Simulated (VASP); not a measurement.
Here is a VASP 6.6.1 calculation.

The input POSCAR:

```
CrTe3P
1.0
    5.2719800505      0.0000000000      0.0000000000
    0.0000000000      5.2719800505      0.0000000000
    0.0000000000      0.0000000000      5.2719800505
Cr Te P
1 3 1
Direct
    0.0000000000      0.0000000000      0.0000000000
    0.0000000000      0.5000000000      0.5000000000
    0.5000000000      0.0000000000      0.5000000000
    0.5000000000      0.5000000000      0.0000000000
    0.5000000000      0.5000000000      0.5000000000
```

INCAR.step1

```
SYSTEM = CrTe3P
ALGO = Normal ; EDIFF = 1E-5
ENCUT = 550 ; GGA = PE
GGA_COMPAT = .FALSE. ; ISMEAR = 0
ISPIN = 2 ; LASPH = .TRUE.
LCHARG = .FALSE. ; LMAXMIX = 4
LREAL = .FALSE. ; LWAVE = .TRUE.
MAGMOM = 4.91 -0.18 -0.18 -0.18 0 ; NBANDS = 30
NELM = 200 ; PREC = Accurate
SIGMA = 0.1
```

Contents of INCAR.step2:

```
SYSTEM = CrTe3P
ALGO = Normal ; EDIFF = 1E-6
ENCUT = 550 ; GGA_COMPAT = .FALSE.
ISIF = 2 ; ISMEAR = 0
ISPIN = 2 ; ISTART = 1
LASPH = .TRUE. ; LCHARG = .FALSE.
LMAXMIX = 4 ; LMIXTAU = .TRUE.
LORBIT = 11 ; LREAL = .FALSE.
LWAVE = .FALSE. ; MAGMOM = 4.91 -0.18 -0.18 -0.18 0
METAGGA = R2SCAN ; NBANDS = 30
NELM = 200 ; PREC = Accurate
SIGMA = 0.1
```

File KPOINTS:

```
k-points
0
G
  4 4 4
  0 0 0
```

Potentials or basis: VASP PAW PBE potentials, release 64 (Cr_pv, Te, P).

Run with:

```bash
$ cat potpaw_PBE.64/Cr_pv/POTCAR potpaw_PBE.64/Te/POTCAR potpaw_PBE.64/P/POTCAR > POTCAR
$ cp INCAR.step1 INCAR
$ mpirun -np 1 vasp_std > vasp.out
$ cp INCAR.step2 INCAR
$ mpirun -np 1 vasp_std > vasp.out
```

(1) Estimate the net moment.

(2) Predict the pressure.

(3) What does it give for the site moments?

## Answers

(1) 3.65 μB per cell.

(2) -0.1 GPa.

(3) Cr +4.25; Te -0.31; P +0.16 μB.

Caveat: the PAW data sets were made with another functional, which shifts forces and pressure a little; a cell with one magnetic atom can't hold antiferromagnetic order, which such compounds often take.

Cost: the r2SCAN single point behind this (5 atoms in its input) needed 9.6 min of wall time on one MPI rank of virtual AMD Turin. The host was shared with other jobs, which can slow a run.
